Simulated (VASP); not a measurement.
Write the native input for VASP 6.6.1 that does the following.

```
Task                   : single point
Functional             : LDA
Potentials or basis    : VASP PAW LDA potentials, release 64 (Ir_sv_GW)
Cutoff                 : 560 eV
k mesh                 : 20 × 20 × 20
Occupations            : gaussian, width 0.15 eV
Spin                   : no spin polarisation
Dipole correction      : no
Further INCAR settings : ALGO = Normal; EDIFF = 1e-06; NBANDS = 14
```

The structure of Ir lies in POSCAR:

```
Ir
1.0
   -0.2095946661      1.8355729238      1.8355729238
    1.6958113896     -0.0698331319      1.6958113896
    1.9054060557      1.9054060557     -0.2794277981
Ir
1
Direct
    0.0000000000      0.0000000000      0.0000000000
```

This cell differs from its parent crystal: engineering shear strain xz -0.2200, engineering shear strain yz -0.0733.

One way to write it, as run:

INCAR

```
SYSTEM = Ir
PREC = Accurate
ENCUT = 560
EDIFF = 1E-6
ISMEAR = 0
SIGMA = 0.15
LREAL = .FALSE.
LASPH = .TRUE.
NELM = 120
ALGO = Normal
ISIF = 2
LWAVE = .FALSE.
LCHARG = .FALSE.
GGA = CA
NBANDS = 14
GGA_COMPAT = .FALSE.
```

KPOINTS

```
regular mesh
0
G
  20 20 20
  0 0 0
```

Potentials or basis: VASP PAW LDA potentials, release 64 (Ir_sv_GW).

Launch:

```bash
$ cat potpaw_LDA.64/Ir_sv_GW/POTCAR > POTCAR
$ mpirun -np 1 vasp_std > vasp.out
```

Results of the run:

```
Pressure               : 29.2 GPa
Band gap on the k mesh : zero (an odd number of electrons rules out a gap without spin polarisation)
```

Caveat: the cell differs from its parent crystal (engineering shear strain xz -0.2200, engineering shear strain yz -0.0733); the stress differs along the axes, from 2 to 45 GPa; spin-orbit coupling is left out, which moves the levels of the heavy elements.

Run time: 5.7 min on 1 thread of Intel(R) Xeon(R) 6975P-C (Granite Rapids) (shared host), peak memory 0.92 GiB.
